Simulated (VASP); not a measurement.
# Ti (P6_3/mmc) in VASP: further runs

Aim: see how the results for Ti move with the level of theory and the settings. Levels: HSE06, PBEsol-based global hybrid with 25 % exact exchange. Tasks: single point.

Program: VASP 6.6.1. These are calculated values, not measurements. Logs are shortened: lines on timing, memory, paths and dates and some standing lists are left out, and cuts for length are marked.

### Step 1. The cell of the first run

Symmetry: P6_3/mmc, No. 194, hexagonal system. Conventional cell: a = 2.930 Å, b = 2.930 Å, c = 4.649 Å, α = 90.00°, β = 90.00°, γ = 120.00°. Within 3.8 Å of Ti (site symmetry -6m2) lie 12 Ti at 2.87 to 2.93 Å.

### Step 2. Single point, HSE06

POSCAR

```
Ti
1.0
    2.9302007457      0.0000000000      0.0000000000
   -1.4651003729      2.5376282840      0.0000000000
    0.0000000000      0.0000000000      4.6485896576
Ti
2
Direct
    0.6666666667      0.3333333333      0.7500000000
    0.3333333333      0.6666666667      0.2500000000
```

INCAR.step1

```
SYSTEM = Ti
PREC = Accurate
ENCUT = 520
EDIFF = 1E-5
ISMEAR = -1
SIGMA = 0.05
LREAL = .FALSE.
LASPH = .TRUE.
NELM = 80
ALGO = Normal
ISIF = 2
LWAVE = .TRUE.
LCHARG = .FALSE.
NBANDS = 19
GGA = PE
```

INCAR.step2

```
SYSTEM = Ti
PREC = Accurate
ENCUT = 520
EDIFF = 1E-7
ISMEAR = -1
SIGMA = 0.05
LREAL = .FALSE.
LASPH = .TRUE.
NELM = 80
ALGO = Normal
ISIF = 2
LWAVE = .FALSE.
LCHARG = .FALSE.
GGA = PE
LHFCALC = .TRUE.
HFSCREEN = 0.2079
PRECFOCK = Normal
NBANDS = 19
ISTART = 1
```

KPOINTS

```
regular mesh
0
G
  5 5 3
  0 0 0
```

Potentials or basis: VASP PAW PBE potentials, release 64 (Ti_sv).

On the command line:

```sh
$ cat potpaw_PBE.64/Ti_sv/POTCAR > POTCAR
$ cp INCAR.step1 INCAR
$ mpirun -np 1 vasp_std > vasp.out
$ cp INCAR.step2 INCAR
$ mpirun -np 1 vasp_std > vasp.out
```

OUTCAR:

```text
SYSTEM = Ti
   PREC = Accurate
   ENCUT = 520
   EDIFF = 1E-7
   ISMEAR = -1
   LREAL = .FALSE.
   LASPH = .TRUE.
   NELM = 80
   ISIF = 2
   GGA = PE
   LHFCALC = .TRUE.
   HFSCREEN = 0.2079
   PRECFOCK = Normal
   ISTART = 1

 ion  position               nearest neighbor table
   1  0.667  0.333  0.750-   2 2.87   2 2.87   2 2.87   2 2.87   2 2.87   2 2.87
   2  0.333  0.667  0.250-   1 2.87   1 2.87   1 2.87   1 2.87   1 2.87   1 2.87

  LATTYP: Found a hexagonal cell.
 ALAT       =     2.9302007457
 C/A-ratio  =     1.5864406780

  Lattice vectors:

 A1 = (   2.9302007457,   0.0000000000,   0.0000000000)
 A2 = (  -1.4651003729,   2.5376282840,   0.0000000000)
 A3 = (   0.0000000000,   0.0000000000,   4.6485896576)

Analysis of symmetry for initial positions (statically):
=====================================================================
 Subroutine PRICEL returns:
 Original cell was already a primitive cell.

 Routine SETGRP: Setting up the symmetry group for a
 hexagonal supercell.

 Subroutine GETGRP returns: Found 24 space group operations
 (whereof 12 operations were pure point group operations)
 out of a pool of 24 trial point group operations.

The static configuration has the point symmetry D_3d.
 The point group associated with its full space group is D_6h.

Analysis of symmetry for dynamics (positions and initial velocities):
=====================================================================
 Subroutine PRICEL returns:
 Original cell was already a primitive cell.

 Routine SETGRP: Setting up the symmetry group for a
 hexagonal supercell.

 Subroutine GETGRP returns: Found 24 space group operations
 (whereof 12 operations were pure point group operations)
 out of a pool of 24 trial point group operations.

The dynamic configuration has the point symmetry D_3d.
 The point group associated with its full space group is D_6h.

 Subroutine INISYM returns: Found 24 space group operations
 (whereof 12 operations are pure point group operations),
 and found     1 'primitive' translations

----------------------------------------------------------------------------------------

                                     Primitive cell

  volume of cell :      34.5658

  direct lattice vectors                    reciprocal lattice vectors
     2.930200746  0.000000000  0.000000000     0.341273546  0.197034374  0.000000000
    -1.465100373  2.537628284  0.000000000     0.000000000  0.394068748  0.000000000
     0.000000000  0.000000000  4.648589658     0.000000000  0.000000000  0.215119009

  length of vectors
     2.930200746  2.930200746  4.648589658     0.394068748  0.394068748  0.215119009

  position of ions in fractional coordinates (direct lattice)
     0.666666667  0.333333333  0.750000000
     0.333333333  0.666666667  0.250000000

  ion indices of the primitive-cell ions
   primitive index   ion index
                 1           1
                 2           2

----------------------------------------------------------------------------------------

 KPOINTS: regular mesh

Automatic generation of k-mesh.
 Grid dimensions read from file:
 generate k-points for:    5    5    3

 Generating k-lattice:

  Cartesian coordinates                     Fractional coordinates (reciprocal lattice)
     0.068254709  0.039406875  0.000000000     0.200000000 -0.000000000  0.000000000
     0.000000000  0.078813750  0.000000000     0.000000000  0.200000000  0.000000000
     0.000000000  0.000000000  0.071706336     0.000000000  0.000000000  0.333333333

  Length of vectors
     0.078813750  0.078813750  0.071706336

  Shift w.r.t. Gamma in fractional coordinates (k-lattice)
     0.000000000  0.000000000  0.000000000

 Subroutine IBZKPT returns following result:
 ===========================================

 Found     10 irreducible k-points:

 Following reciprocal coordinates:
            Coordinates               Weight
  0.000000  0.000000  0.000000      1.000000
  0.200000  0.000000  0.000000      6.000000
  0.400000  0.000000  0.000000      6.000000
  0.200000  0.200000  0.000000      6.000000
  0.400000  0.200000  0.000000      6.000000
  0.000000  0.000000  0.333333      2.000000
  0.200000  0.000000  0.333333     12.000000
  0.400000  0.000000  0.333333     12.000000
  0.200000  0.200000  0.333333     12.000000
  0.400000  0.200000  0.333333     12.000000
   k-points           NKPTS =     10   k-points in BZ     NKDIM =     75   number of bands    NBANDS=     19
   number of dos      NEDOS =    301   number of ions     NIONS =      2
   total plane-waves  NPLWV =  20736
   dimension x,y,z NGX =    24 NGY =   24 NGZ =   36
   dimension x,y,z NGXF=    48 NGYF=   48 NGZF=   72
   ions per type =               2
   NGX,Y,Z   is equivalent  to a cutoff of  13.62, 13.62, 12.87 a.u.
   NGXF,Y,Z  is equivalent  to a cutoff of  27.23, 27.23, 25.75 a.u.
 SYSTEM =  Ti
   PREC   = accura    normal or accurate (medium, high low for compatibility)
   ISTART =      1    job   : 0-new  1-cont  2-samecut
   ICHARG =      0    charge: 1-file 2-atom 10-const
   ISPIN  =      1    spin polarized calculation?
   LNONCOLLINEAR =      F non collinear calculations
   LSORBIT =      F    spin-orbit coupling
   LASPH  =      T    aspherical Exc in radial PAW
   ENCUT  =  520.0 eV  38.22 Ry    6.18 a.u.   5.45  5.45  8.64*2*pi/ulx,y,z
   NELM   =     80;   NELMIN=  2; NELMDL=  0     # of ELM steps
   EDIFF  = 0.1E-06   stopping-criterion for ELM
   LREAL  =      F    real-space projection
   EDIFFG = 0.1E-05   stopping-criterion for IOM
   NSW    =      0    number of steps for IOM
   IBRION =     -1    ionic relax: 0-MD 1-quasi-New 2-CG
   NFREE  =      0    steps in history (QN), initial steepest desc. (CG)
   ISIF   =      2    stress and relaxation
   ISYM   =      3    0-nonsym 1-usesym 2-fastsym
   POTIM  = 0.5000    time-step for ionic-motion
   TEBEG  =    0.0;   TEEND  =   0.0 temperature during run
   PSTRESS=    0.0 pullay stress
   NELECT =      24.0000    total number of electrons
   NUPDOWN=      -1.0000    fix difference up-down
   EMIN   =  10.00;   EMAX   =-10.00  energy-range for DOS
   EFERMI =   0.00;   METHOD = LEGACY
   ISMEAR =    -1;   SIGMA  =   0.05  broadening in eV -4-tet -1-fermi 0-gaus
   EFERMI_NEDOS =   21; number of points for ismear=-14 and -15
   IALGO  =     38    algorithm
   IMIX   =      1    mixing-type and parameters
     AMIX     =   0.40;   BMIX     =  1.00
     AMIX_MAG =   1.60;   BMIX_MAG =  1.00
  volume/ion in A,a.u.               =      17.28       116.63
  Fermi-wavevector in a.u.,A,eV,Ry     =   1.449650  2.739441 28.592426  2.101484
  Thomas-Fermi vector in A             =   2.567352
   LORBIT       =      0    0 simple, 1 ext, 2 COOP (PROOUT), +10 PAW based schemes
   GGA     = PE    functional components
   LHFCALC =     T    Hartree Fock is set to
   PRECFOCK=normal    Normal, Fast or Accurate (Low or Medium for compatibility)
   ENCUT4O =  -1.0   cutoff for four orbital integrals eV
   NKREDX  =     1    reduce k-point grid by
   NKREDY  =     1    reduce k-point grid by
   NKREDZ  =     1    reduce k-point grid by
   AEXX    =    0.2500 exact exchange contribution
   HFSCREEN=    0.2079 screening length (either q_TF or 0.3 A-1)
   HFSCREENC=   0.2079 screening length for correlation (either q_TF or 0.3 A-1)
   ENCUTFOCK=  -1.0 apply spherical cutoff to Coloumb kernel
   IVDW    =     0    specifies the selected vdW correction
   LEPSILON=     F    determine dielectric tensor
   LRPA    =     F    only Hartree local field effects (RPA)
 non-spin polarized calculation
  energy-cutoff  :      520.00
  volume of cell :       34.57
 maximum number of plane-waves:       965
 NGX is ok and might be reduce to    24

 number of electron      24.0000000 magnetization

 Free energy of the ion-electron system (eV)
  ---------------------------------------------------
  ext. energy  EPLUGINS =         0.00000000
  ---------------------------------------------------
  free energy    TOTEN  =       -18.90444451 eV

  energy without entropy =      -18.88382214  energy(sigma->0) =      -18.89413333

 E-fermi :   8.5713     XC(G=0):  -9.4817

 val. band max:        8.5580807087   @ k =   0.4000   0.2000   0.3333
 cond. band min:       8.8245910025   @ k =   0.0000   0.0000   0.0000
 fundamental gap:      0.2665102938
 Fermi energy:         8.5712583536

 k-point     1 :       0.0000    0.0000    0.0000
  band No.  band energies     occupation
      1     -53.3445      2.00000
      2     -53.1955      2.00000
      3     -28.3427      2.00000
      4     -27.5907      2.00000
      5     -27.5907      2.00000
      6     -27.5660      2.00000
[... 11 lines left out ...]
     18      10.8952      0.00000
     19      12.4732      0.00000

 k-point     2 :       0.2000    0.0000    0.0000
  band No.  band energies     occupation
      1     -53.3048      2.00000
      2     -53.1812      2.00000
      3     -28.2461      2.00000
      4     -27.7712      2.00000
      5     -27.6689      2.00000
      6     -27.6438      2.00000
[... 11 lines left out ...]
     18      11.0686      0.00000
     19      12.7750      0.00000

 k-point     3 :       0.4000    0.0000    0.0000
  band No.  band energies     occupation
      1     -53.2312      2.00000
      2     -53.1670      2.00000
      3     -28.0771      2.00000
      4     -28.0430      2.00000
      5     -27.9360      2.00000
      6     -27.7239      2.00000
[... 11 lines left out ...]
     18      12.5339      0.00000
     19      13.0031      0.00000

 k-point     4 :       0.2000    0.2000    0.0000
  band No.  band energies     occupation
      1     -53.2472      2.00000
      2     -53.1678      2.00000
      3     -28.0924      2.00000
      4     -27.9346      2.00000
      5     -27.9087      2.00000
      6     -27.7133      2.00000
[... 99 lines left out ...]
     18      12.4388      0.00000
     19      12.7264      0.00000

 k-point     9 :       0.2000    0.2000    0.3333
  band No.  band energies     occupation
      1     -53.2273      2.00000
      2     -53.1876      2.00000
      3     -28.1267      2.00000
      4     -28.0255      2.00000
      5     -27.7729      2.00000
      6     -27.7584      2.00000
[... 11 lines left out ...]
     18      12.5097      0.00000
     19      12.9442      0.00000

 k-point    10 :       0.4000    0.2000    0.3333
  band No.  band energies     occupation
      1     -53.1926      2.00000
      2     -53.1779      2.00000
      3     -28.1533      2.00000
      4     -28.0946      2.00000
      5     -27.8776      2.00000
      6     -27.7656      2.00000
[... 11 lines left out ...]
     18      12.6896      0.00000
     19      14.4598      0.00000

------------------------ aborting loop because EDIFF is reached ----------------------------------------

  FORCE on cell =-STRESS in cart. coord.  units (eV):
  Direction    XX          YY          ZZ          XY          YZ          ZX
  --------------------------------------------------------------------------------------
  -------------------------------------------------------------------------------------
  Total       -0.0696971     -0.0696971     -1.0109537      0.0000000     -0.0000000     -0.0000000
  in kB       -3.2305658     -3.2305658    -46.8592419      0.0000000     -0.0000000     -0.0000000
  external PRESSURE =     -17.7734578 kB  Pullay stress =       0.0000000 kB

 VOLUME and BASIS-vectors are now :
 -----------------------------------------------------------------------------
  energy-cutoff  :      520.00
  volume of cell :       34.57
      direct lattice vectors                 reciprocal lattice vectors
     2.930200746  0.000000000  0.000000000     0.341273546  0.197034374  0.000000000
    -1.465100373  2.537628284  0.000000000     0.000000000  0.394068748  0.000000000
     0.000000000  0.000000000  4.648589658     0.000000000  0.000000000  0.215119009

 POSITION                                       TOTAL-FORCE (eV/Angst)
 -----------------------------------------------------------------------------------
      1.46510      0.84588      3.48644        -0.000000      0.000000      0.000000
     -0.00000      1.69175      1.16215         0.000000     -0.000000     -0.000000
 -----------------------------------------------------------------------------------
    total drift:                               -0.000000     -0.000000      0.000000

  FREE ENERGIE OF THE ION-ELECTRON SYSTEM (eV)
  ---------------------------------------------------
  free  energy   TOTEN  =       -18.9044445100 eV

  energy  without entropy=      -18.8838221434  energy(sigma->0) =      -18.89413333
```

It took 23 min on 1 thread of AMD EPYC 7R13 (Zen 3), shared host; peak memory 0.23 GiB.

Results:

```yaml
Free_energy: -18.9044 eV
Pressure: -1.8 GPa
Band_gap_on_the_k_mesh: zero (bands 12 and 13 overlap by 1.07 eV)
```

Caveat: the k points lie up to 0.50 Å⁻¹ apart, too coarse for converged energies and pressures of a metal; the PAW data sets were made with another functional, which shifts forces and pressure a little.

### Step 3. Single point, PBEsol-based global hybrid with 25 % exact exchange

This run uses another cell than the first one, of 16.65 Å³/atom.

POSCAR

```
Ti
1.0
    2.9028891458      0.0000000000      0.0000000000
   -1.4514445729      2.5139757446      0.0000000000
    0.0000000000      0.0000000000      4.5635758327
Ti
2
Direct
    0.6666666667      0.3333333333      0.7500000000
    0.3333333333      0.6666666667      0.2500000000
```

INCAR.step1

```
ALGO = Normal
EDIFF = 1E-5
ENCUT = 520
GGA = PE
ISIF = 2
ISMEAR = -1
LASPH = True
LCHARG = False
LREAL = False
LWAVE = True
NBANDS = 19
NELM = 60
PREC = Accurate
SIGMA = 0.05
```

INCAR.step2

```
AEXX = 0.25
ALGO = Normal
EDIFF = 1E-6
ENCUT = 520
GGA = PS
ISIF = 2
ISMEAR = -1
ISTART = 1
LASPH = True
LCHARG = False
LHFCALC = True
LREAL = False
LWAVE = False
NBANDS = 19
NELM = 60
PREC = Accurate
PRECFOCK = Normal
SIGMA = 0.05
```

KPOINTS

```
k-points
0
Gamma
  5 5 3
```

Potentials or basis: VASP PAW PBE potentials, release 64 (Ti_sv).

On the command line:

```sh
$ cat potpaw_PBE.64/Ti_sv/POTCAR > POTCAR
$ cp INCAR.step1 INCAR
$ mpirun -np 1 vasp_std > vasp.out
$ cp INCAR.step2 INCAR
$ mpirun -np 1 vasp_std > vasp.out
```

Run time: 17 min. Hardware: 1 thread of AMD EPYC 7R13 (Zen 3), shared host; peak memory 0.13 GiB.

Results (log left out):

```yaml
Free_energy: -21.6680 eV
Pressure: -1.2 GPa
Band_gap_on_the_k_mesh: zero (bands 12 and 13 overlap by 1.83 eV)
```

Stress tensor (GPa, compression positive):
```
-0.24  0.00  0.00
 0.00 -0.24  0.00
 0.00  0.00 -3.15
```

Levels at points of the mesh, in eV from the Fermi level:
```csv
k point,band 10,band 11,band 12,band 13,band 14,band 15
"(0.00, 0.00, 0.00)",-3.83,0.93,1.53,1.53,1.91,2.32
```

Caveat: the k points lie up to 0.50 Å⁻¹ apart, too coarse for converged energies and pressures of a metal; the PAW data sets were made with another functional, which shifts forces and pressure a little.

The gap in the log of VASP goes by the Fermi energy; the results here count the filled bands.